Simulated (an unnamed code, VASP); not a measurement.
**One calculation of S, two programs**

Contents of INCAR:

```
SYSTEM = S
ALGO = Normal
EDIFF = 1E-7
ENCUT = 520
GGA = PS
ISIF = 2
ISMEAR = 0
LASPH = .True.
LCHARG = .False.
LREAL = .False.
LWAVE = .False.
NBANDS = 9
NELM = 80
PREC = Accurate
SIGMA = 0.15
```

The input KPOINTS:

```
k-points
0
Gamma
  20 20 20
  0 0 0
```

File POSCAR:

```
S
1.0
    0.0000000000      2.0940678612      2.0940678612
    2.0940678612      0.0000000000      2.0940678612
    2.0940678612      2.0940678612      0.0000000000
S
1
Direct
    0.0000000000      0.0000000000      0.0000000000
```

Input for the unnamed code:

```yaml
crystal:
  lattice:
    - [0.0, 2.0940678612, 2.0940678612]
    - [2.0940678612, 0.0, 2.0940678612]
    - [2.0940678612, 2.0940678612, 0.0]
  atoms:
    - { symbol: S, position: [0.0, 0.0, 0.0] }
basis:
  ecutwfc: 420
kpoints:
  mp_grid: { grid: [20, 20, 20] }
hamiltonian:
  xc: pbesol
scf:
  occupations: { method: gaussian, width: 0.15 }
output:
  forces: true
  stress: true
  eigenvalues: true
```

Change from the starting cell: strain +0.050 along x and y, +0.050 along z, atoms carried along.

Alike in both runs: task single point; functional PBEsol; k mesh 20 × 20 × 20; occupations gaussian, width 0.15 eV; no spin polarisation.

```csv
,VASP,unnamed code
version,VASP 6.6.1,unnamed code
potentials or method,"VASP PAW PBE potentials, release 64 (S)","scalar-relativistic, plane waves, PAW"
plane-wave cutoff (eV),520,420
valence electrons in the cell,6,6
```

The unnamed code gave:

| Quantity | Value |
| --- | --- |
| gap on the k mesh at the Fermi level (eV) | none |
| pressure (GPa) | -12.8 |

Q: Which values does VASP return?

A: gap on the k mesh at the Fermi level (eV): none; pressure (GPa): -12.7.

VASP's potentials were made for PBE, not for PBEsol. A gap of «none» marks a metal or a gap that the smearing closes.
